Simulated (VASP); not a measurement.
Sc2Br, 3 atoms in the cell. The cell holds a sheet with vacuum, 3 atoms: a = 5.077 Å, b = 5.077 Å, c = 25.980 Å, α = 90.00°, β = 90.00°, γ = 120.00°. The cell was generated, and may not be a known phase.

```yaml
Program: VASP 6.6.1
Task: single point
Functional: PBE
Potentials_or_basis: VASP PAW PBE potentials, release 64 (Sc_sv, Br)
Cutoff: 400 eV
k_mesh: 6 × 6 × 1
Occupations: gaussian, width 0.1 eV
Spin: collinear spin
Starting_moments: "[1.0, 1.0, 0.0] μB"
Dipole_correction: yes
Further_INCAR_settings: ALGO = Normal; EDIFF = 1e-06; NBANDS = 26; NELMDL = -8
```

Potentials or basis: VASP PAW PBE potentials, release 64 (Sc_sv, Br).

The run is started by

```console
$ cat potpaw_PBE.64/Sc_sv/POTCAR potpaw_PBE.64/Br/POTCAR > POTCAR
$ mpirun -np 1 vasp_std > vasp.out
```

Hardware: 1 thread of Intel(R) Xeon(R) Processor (Emerald Rapids), with other jobs on the host.

**Question.** Estimate the wall time of this run.

**Answer.** It took 10 min on 1 thread of Intel(R) Xeon(R) Processor (Emerald Rapids) (shared host), peak memory 0.74 GiB. Counts: scf iterations 59, k points 7.
